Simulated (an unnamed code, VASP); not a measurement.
## Be2SbP3: VASP beside the unnamed code

```
Be Sb P
1.0
     2.67531   -3.82058    0.00000
     2.67531    3.82058    0.00000
     0.00000    0.00000    6.04887
Be Sb P
2 1 3
Direct
  0.34575 0.65425 0.93653
  0.65425 0.34575 0.93653
  0.00000 0.00000 0.56040
  0.00000 0.00000 0.21113
  0.64342 0.64342 0.02199
  0.35658 0.35658 0.02199
```

Alike in both runs: task single point; functional PBE; k mesh 4 × 4 × 4; occupations gaussian, width 0.1 eV; no spin polarisation.

|  | VASP | unnamed code |
| --- | --- | --- |
| version | VASP 6.6.1 | unnamed code |
| potentials or method | VASP PAW PBE potentials, release 64 (Be, Sb, P) | scalar-relativistic, plane waves, PAW |
| plane-wave cutoff (eV) | 520 | 420 |
| valence electrons in the cell | 24 | 34 |

|  | VASP | unnamed code | unnamed code less VASP |
| --- | --- | --- | --- |
| gap on the k mesh at the Fermi level (eV) | none | none | - |
| rms of the force components (eV/Å) | 18.659 | 18.700 | +0.0416 |

Atom by atom the forces differ by 0.203 eV/Å (rms over components). A gap of «none» marks a metal or a gap that the smearing closes. VASP's potentials hold 24 valence electrons a cell and the unnamed code's 34, so a difference there can come from the potentials and not from the codes.

Neither program's run includes spin-orbit coupling.

Time and hardware:

|  | VASP | unnamed code |
| --- | --- | --- |
| wall time | not given | 3.7 s |
| run on | 1 core | 1 thread |
| processor | virtual AMD Turin | Intel Xeon 6975P-C (Granite Rapids) |
| launch command | `mpirun -np 1 vasp_std > vasp.out` | `dft run input.yaml --threads 1 --pin off --max-ram 2560MiB --backend cpu --events-out ev --progress --plain --runs-dir out` |

Each run was timed once on a shared host, so it is rough. A time includes anything else that the run computed. The unnamed code was a development build. These times show the scale of the cost.
